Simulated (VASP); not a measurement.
# Ti4Si9F4 in VASP: single point with PBE+D3(BJ)

Aim: the single point of Ti4Si9F4 with PBE+D3(BJ).

All numbers are computed with VASP 6.6.1; they aren't measurements. Logs are shortened: lines on timing, memory, paths and dates and some standing lists are left out, and cuts for length are marked.

### 1 The cell of the first run

The cell holds a slab with vacuum, 17 atoms: a = 4.704 Å, b = 4.704 Å, c = 27.453 Å, α = 90.00°, β = 90.00°, γ = 119.56°.

### 2 Single point, PBE+D3(BJ)

The input, INCAR:

```
SYSTEM = Ti4Si9F4
  PREC = Accurate
  ENCUT = 520
  EDIFF = 1E-6
  ISMEAR = 0
  SIGMA = 0.1
  LREAL = .FALSE.
  LASPH = .TRUE.
  NELM = 120
  ALGO = Normal
  ISIF = 2
  LWAVE = .FALSE.
  LCHARG = .TRUE.
  LDIPOL = .TRUE.
  IDIPOL = 3
  DIPOL = 0.5 0.5 0.500
  GGA = PE
  IVDW = 12
  LELF = .TRUE.
  LVHAR = .TRUE.
  LVACPOTAV = .TRUE.
  NBANDS = 70
  GGA_COMPAT = .FALSE.
  NELMDL = -8
```

The input, KPOINTS:

```
Automatic mesh
0
G
  7 7 1
  0 0 0
```

The input, POSCAR:

```
Ti4Si9F4
1.0
    4.7035829113      0.0000000000      0.0000000000
   -2.3206826669      4.0912252643      0.0000000000
    0.0000000000      0.0000000000     27.4530674581
Ti Si F
4 9 4
Direct
    0.5000000000      0.0000000000      0.3096193171
    0.0000000000      0.0000000000      0.3866731940
    0.0000936061      0.5001676809      0.4644001060
    0.5008961795      0.5001274824      0.5450877075
    0.1634549968      0.3365450032      0.3096193171
    0.8365450032      0.6634549968      0.3096193171
    0.3365450032      0.6634549968      0.3866731940
    0.6634549968      0.3365450032      0.3866731940
    0.6617631496      0.8378311207      0.4653116676
    0.3384073235      0.1622170303      0.4652873494
    0.8377311802      0.1634895310      0.5423741451
    0.1634347916      0.8367432426      0.5423644414
    0.7436394024      0.5001808774      0.6751190601
    0.5140441997      0.5000393902      0.6323726366
    1.0930009102      0.8117875932      0.6727890689
    0.5735492253      0.5032440914      0.7244378470
    0.7787140490      0.1846037662      0.6732319170
```

Potentials or basis: VASP PAW PBE potentials, release 64 (Ti_sv, Si, F).

On the command line:

```sh
$ cat potpaw_PBE.64/Ti_sv/POTCAR potpaw_PBE.64/Si/POTCAR potpaw_PBE.64/F/POTCAR > POTCAR
$ mpirun -np 1 vasp_std > vasp.out
```

OUTCAR:

```text
SYSTEM = Ti4Si9F4
   PREC = Accurate
   ENCUT = 520
   EDIFF = 1E-6
   ISMEAR = 0
   LREAL = .FALSE.
   LASPH = .TRUE.
   NELM = 120
   ISIF = 2
   GGA = PE
   IVDW = 12
   NELMDL = -8
 IVDW          = 12

 ion  position               nearest neighbor table
   1  0.500  0.000  0.310-   7 2.52   8 2.52   5 2.71   6 2.71   5 2.71   6 2.71   5 2.74   6 2.74

   2  0.000  0.000  0.387-   5 2.52   6 2.52  10 2.56   9 2.56   8 2.71   7 2.71   8 2.71   7 2.71
                             7 2.74   8 2.74
   3  0.000  0.500  0.464-   7 2.54   8 2.54  12 2.55  11 2.55   9 2.71  10 2.71  10 2.71   9 2.71
                             9 2.75  10 2.75
   4  0.501  0.500  0.545-  14 2.40   9 2.59  10 2.59  12 2.71  11 2.71  11 2.72  12 2.72  11 2.74
                            12 2.74
   5  0.163  0.337  0.310-   7 2.50   2 2.52   6 2.66   1 2.71   1 2.71   1 2.74   6 2.75   6 2.75

   6  0.837  0.663  0.310-   8 2.50   2 2.52   5 2.66   1 2.71   1 2.71   1 2.74   5 2.75   5 2.75

   7  0.337  0.663  0.387-   5 2.50   1 2.52   9 2.54   3 2.54   8 2.66   2 2.71   2 2.71   2 2.74
                             8 2.75   8 2.75
   8  0.663  0.337  0.387-   6 2.50   1 2.52  10 2.54   3 2.54   7 2.66   2 2.71   2 2.71   2 2.74
                             7 2.75   7 2.75
   9  0.662  0.838  0.465-  11 2.50   7 2.54   2 2.56   4 2.59  10 2.63   3 2.71   3 2.71   3 2.75
                            10 2.76  10 2.77
  10  0.338  0.162  0.465-  12 2.50   8 2.54   2 2.56   4 2.59   9 2.63   3 2.71   3 2.71   3 2.75
                             9 2.76   9 2.77
  11  0.838  0.163  0.542-   9 2.50   3 2.55  12 2.65   4 2.71   4 2.72   4 2.74  12 2.75  12 2.76

  12  0.163  0.837  0.542-  10 2.50   3 2.55  11 2.65   4 2.71   4 2.72   4 2.74  11 2.75  11 2.76

  13  0.744  0.500  0.675-  17 1.57  15 1.57  16 1.58  14 1.59
  14  0.514  0.500  0.632-  13 1.59   4 2.40
  15  0.093  0.812  0.673-  13 1.57
  16  0.574  0.503  0.724-  13 1.58
  17  0.779  0.185  0.673-  13 1.57

  LATTYP: Found a base centered orthorhombic cell.
 ALAT       =     4.7345895005
 B/A-ratio  =     1.7169100024
 C/A-ratio  =     5.7984050054

  Lattice vectors:

 A1 = (   4.7035829113,   0.0000000000,   0.0000000000)
 A2 = (  -2.3206826669,   4.0912252643,   0.0000000000)
 A3 = (   0.0000000000,   0.0000000000,  27.4530674581)

Analysis of symmetry for initial positions (statically):
=====================================================================
 Subroutine PRICEL returns:
 Original cell was already a primitive cell.

 Routine SETGRP: Setting up the symmetry group for a
 base centered orthorhombic supercell.

 Subroutine GETGRP returns: Found  1 space group operations
 (whereof  1 operations were pure point group operations)
 out of a pool of  8 trial point group operations.

The static configuration has the point symmetry C_1 .

Analysis of symmetry for dynamics (positions and initial velocities):
=====================================================================
 Subroutine PRICEL returns:
 Original cell was already a primitive cell.

 Routine SETGRP: Setting up the symmetry group for a
 base centered orthorhombic supercell.

 Subroutine GETGRP returns: Found  1 space group operations
 (whereof  1 operations were pure point group operations)
 out of a pool of  8 trial point group operations.

The dynamic configuration has the point symmetry C_1 .

 Subroutine INISYM returns: Found  1 space group operations
 (whereof  1 operations are pure point group operations),
 and found     1 'primitive' translations

----------------------------------------------------------------------------------------

                                     Primitive cell

  volume of cell :     528.2908

  direct lattice vectors                    reciprocal lattice vectors
     4.703582911  0.000000000  0.000000000     0.212603885  0.120596183  0.000000000
    -2.320682667  4.091225264  0.000000000     0.000000000  0.244425554  0.000000000
     0.000000000  0.000000000 27.453067458     0.000000000  0.000000000  0.036425802

  length of vectors
     4.703582911  4.703582911 27.453067458     0.244425554  0.244425554  0.036425802

  position of ions in fractional coordinates (direct lattice)
     0.500000000  0.000000000  0.309619317
     0.000000000  0.000000000  0.386673194
     0.000093606  0.500167681  0.464400106
     0.500896180  0.500127482  0.545087708
     0.163454997  0.336545003  0.309619317
     0.836545003  0.663454997  0.309619317
[... 9 lines left out ...]
     0.573549225  0.503244091  0.724437847
     0.778714049  0.184603766  0.673231917

  ion indices of the primitive-cell ions
   primitive index   ion index
                 1           1
                 2           2
                 3           3
                 4           4
                 5           5
                 6           6
[... 9 lines left out ...]
                16          16
                17          17

----------------------------------------------------------------------------------------

 KPOINTS: Automatic mesh

Automatic generation of k-mesh.
 Grid dimensions read from file:
 generate k-points for:    7    7    1

 Generating k-lattice:

  Cartesian coordinates                     Fractional coordinates (reciprocal lattice)
     0.030371984  0.017228026  0.000000000     0.142857143 -0.000000000  0.000000000
     0.000000000  0.034917936  0.000000000     0.000000000  0.142857143  0.000000000
     0.000000000  0.000000000  0.036425802     0.000000000  0.000000000  1.000000000

  Length of vectors
     0.034917936  0.034917936  0.036425802

  Shift w.r.t. Gamma in fractional coordinates (k-lattice)
     0.000000000  0.000000000  0.000000000

 Subroutine IBZKPT returns following result:
 ===========================================

 Found     25 irreducible k-points:

 Following reciprocal coordinates:
            Coordinates               Weight
  0.000000  0.000000  0.000000      1.000000
  0.142857  0.000000  0.000000      2.000000
  0.000000  0.142857  0.000000      2.000000
  0.285714  0.000000  0.000000      2.000000
  0.000000  0.285714  0.000000      2.000000
  0.428571  0.000000  0.000000      2.000000
[... 16 lines left out ...]
 -0.285714  0.285714  0.000000      2.000000
  0.428571  0.428571  0.000000      2.000000
   k-points           NKPTS =     25   k-points in BZ     NKDIM =     25   number of bands    NBANDS=     70
   number of dos      NEDOS =    301   number of ions     NIONS =     17
   total plane-waves  NPLWV = 272160
   dimension x,y,z NGX =    36 NGY =   36 NGZ =  210
   dimension x,y,z NGXF=    72 NGYF=   72 NGZF=  420
   ions per type =               4   9   4
   NGX,Y,Z   is equivalent  to a cutoff of  12.72, 12.72, 12.72 a.u.
   NGXF,Y,Z  is equivalent  to a cutoff of  25.45, 25.45, 25.43 a.u.
 SYSTEM =  Ti4Si9F4
   PREC   = accura    normal or accurate (medium, high low for compatibility)
   ISTART =      0    job   : 0-new  1-cont  2-samecut
   ICHARG =      2    charge: 1-file 2-atom 10-const
   ISPIN  =      1    spin polarized calculation?
   LNONCOLLINEAR =      F non collinear calculations
   LSORBIT =      F    spin-orbit coupling
   LASPH  =      T    aspherical Exc in radial PAW
   ENCUT  =  520.0 eV  38.22 Ry    6.18 a.u.   8.75  8.75 51.04*2*pi/ulx,y,z
   NELM   =    120;   NELMIN=  2; NELMDL= -8     # of ELM steps
   EDIFF  = 0.1E-05   stopping-criterion for ELM
   LREAL  =      F    real-space projection
   EDIFFG = 0.1E-04   stopping-criterion for IOM
   NSW    =      0    number of steps for IOM
   IBRION =     -1    ionic relax: 0-MD 1-quasi-New 2-CG
   NFREE  =      0    steps in history (QN), initial steepest desc. (CG)
   ISIF   =      2    stress and relaxation
   ISYM   =      2    0-nonsym 1-usesym 2-fastsym
   POTIM  = 0.5000    time-step for ionic-motion
   TEBEG  =    0.0;   TEEND  =   0.0 temperature during run
   PSTRESS=    0.0 pullay stress
   NELECT =     112.0000    total number of electrons
   NUPDOWN=      -1.0000    fix difference up-down
   EMIN   =  10.00;   EMAX   =-10.00  energy-range for DOS
   EFERMI =   0.00;   METHOD = LEGACY
   ISMEAR =     0;   SIGMA  =   0.10  broadening in eV -4-tet -1-fermi 0-gaus
   EFERMI_NEDOS =   21; number of points for ismear=-14 and -15
   IALGO  =     38    algorithm
   IMIX   =      4    mixing-type and parameters
     AMIX     =   0.40;   BMIX     =  1.00
     AMIX_MAG =   1.60;   BMIX_MAG =  1.00
  volume/ion in A,a.u.               =      31.08       209.71
  Fermi-wavevector in a.u.,A,eV,Ry     =   0.976165  1.844684 12.964961  0.952898
  Thomas-Fermi vector in A             =   2.106762
   LORBIT       =      0    0 simple, 1 ext, 2 COOP (PROOUT), +10 PAW based schemes
   GGA     = PE    functional components
   LHFCALC =     F    Hartree Fock is set to
   AEXX    =    0.0000 exact exchange contribution
   IVDW    =    12    specifies the selected vdW correction
   LEPSILON=     F    determine dielectric tensor
   LRPA    =     F    only Hartree local field effects (RPA)
 non-spin polarized calculation
 Gauss-broadening in eV      SIGMA  =   0.10
  energy-cutoff  :      520.00
  volume of cell :      528.29
 maximum number of plane-waves:     14246
   NGX = 17   NGY = 17   NGZ =103

 dipolmoment           0.000000      0.000000      0.331180 electrons x Angstroem

 number of electron     112.0000010 magnetization

 dipolmoment           0.000000      0.000000     -0.049253 electrons x Angstroem

 Free energy of the ion-electron system (eV)
  ---------------------------------------------------
  ext. energy  EPLUGINS =         0.00000000
  ---------------------------------------------------
  free energy    TOTEN  =      -105.07642208 eV

  energy without entropy =     -105.03946149  energy(sigma->0) =     -105.05794179

 E-fermi :   1.8841     XC(G=0):  -5.5060

 val. band max:        1.8728620374   @ k =   0.2857   0.4286   0.0000
 cond. band min:       1.9030035399   @ k =   0.1429  -0.2857   0.0000
 fundamental gap:      0.0301415024
 Fermi energy:         1.8841075618

 k-point     1 :       0.0000    0.0000    0.0000
  band No.  band energies     occupation
      1     -55.1254      2.00000
      2     -54.9998      2.00000
      3     -54.4594      2.00000
      4     -54.4412      2.00000
      5     -31.5995      2.00000
      6     -31.4580      2.00000
[... 60 lines left out ...]
     67       4.9736      0.00000
     68       4.9929      0.00000

 k-point     2 :       0.1429    0.0000    0.0000
  band No.  band energies     occupation
      1     -55.1253      2.00000
      2     -54.9998      2.00000
      3     -54.4593      2.00000
      4     -54.4412      2.00000
      5     -31.5997      2.00000
      6     -31.4583      2.00000
[... 60 lines left out ...]
     67       4.5402      0.00000
     68       4.8305      0.00000

 k-point     3 :       0.0000    0.1429    0.0000
  band No.  band energies     occupation
      1     -55.1253      2.00000
      2     -54.9998      2.00000
      3     -54.4587      2.00000
      4     -54.4418      2.00000
      5     -31.5995      2.00000
      6     -31.4579      2.00000
[... 1480 lines left out ...]
     67       4.3704      0.00000
     68       4.5174      0.00000

 k-point    24 :       0.4286    0.4286    0.0000
  band No.  band energies     occupation
      1     -55.1252      2.00000
      2     -54.9996      2.00000
      3     -54.4553      2.00000
      4     -54.4452      2.00000
      5     -31.6001      2.00000
      6     -31.4596      2.00000
[... 60 lines left out ...]
     67       4.6622      0.00000
     68       4.7841      0.00000

 [... further k-points ...]

 [bands above 68 left out]

------------------------ aborting loop because EDIFF is reached ----------------------------------------

 Edisp (eV)   -5.36437

 E8    (eV) :    -2.3603

  FORCE on cell =-STRESS in cart. coord.  units (eV):
  Direction    XX          YY          ZZ          XY          YZ          ZX
  --------------------------------------------------------------------------------------
  -------------------------------------------------------------------------------------
  Total      -9.05091    -7.62656     1.62699    -0.72990     0.00664    -0.04163
  in kB     -27.44920   -23.12950     4.93426    -2.21362     0.02012    -0.12625
  external pressure =      -15.21 kB  Pullay stress =        0.00 kB

 VOLUME and BASIS-vectors are now :
 -----------------------------------------------------------------------------
  energy-cutoff  :      520.00
  volume of cell :      528.29
      direct lattice vectors                 reciprocal lattice vectors
     4.703582911  0.000000000  0.000000000     0.212603885  0.120596183  0.000000000
    -2.320682667  4.091225264  0.000000000     0.000000000  0.244425554  0.000000000
     0.000000000  0.000000000 27.453067458     0.000000000  0.000000000  0.036425802

 POSITION                                       TOTAL-FORCE (eV/Angst)
 -----------------------------------------------------------------------------------
      2.35179      0.00000      8.50000         0.000948      0.000114     -0.416164
      0.00000      0.00000     10.61537         0.002726     -0.002107      0.443778
     -1.16029      2.04630     12.74921         0.000346     -0.000466      0.001884
      1.19537      2.04613     14.96433        -0.001505     -0.000159      0.000641
     -0.01219      1.37688      8.50000        -0.018443      0.167677     -0.140363
      2.39509      2.71434      8.50000         0.017763     -0.168140     -0.138883
[... 9 lines left out ...]
      1.52987      2.05888     19.88804        -0.133389      0.000432      0.202486
      3.23434      0.75526     18.48228         0.149215     -0.209418     -0.007479
 -----------------------------------------------------------------------------------
    total drift:                               -0.000221      0.001085     -0.001251

  FREE ENERGIE OF THE ION-ELECTRON SYSTEM (eV)
  ---------------------------------------------------
  free  energy   TOTEN  =      -110.4407914805 eV

  energy  without entropy=     -110.4038308968  energy(sigma->0) =     -110.42231119

 vacuum level on the upper side and lower side of the slab         5.230         5.693
```

Wall time 81 min (1 thread of AMD EPYC 7R13, shared host); peak memory 0.99 GiB.

What came out:

- Free energy: -110.4408 eV
- Largest force: 0.444 eV/Å
- Band gap on the k mesh: zero (bands 56 and 57 overlap by 0.42 eV)
- Dispersion energy per atom: -0.316 eV

Forces in eV/Å, atoms in the order of the input:
```
Ti   0.001  0.000 -0.416
Ti   0.003 -0.002  0.444
Ti   0.000  0.000  0.002
Ti  -0.002  0.000  0.001
Si  -0.018  0.168 -0.140
Si   0.018 -0.168 -0.139
Si   0.060 -0.133  0.126
Si  -0.061  0.135  0.127
Si  -0.001  0.000  0.000
Si   0.001 -0.001  0.001
Si  -0.004  0.001  0.004
Si  -0.001  0.001  0.003
Si  -0.029  0.020 -0.051
F   -0.130 -0.002 -0.150
F    0.147  0.192 -0.005
F   -0.133  0.000  0.202
F    0.149 -0.209 -0.007
```
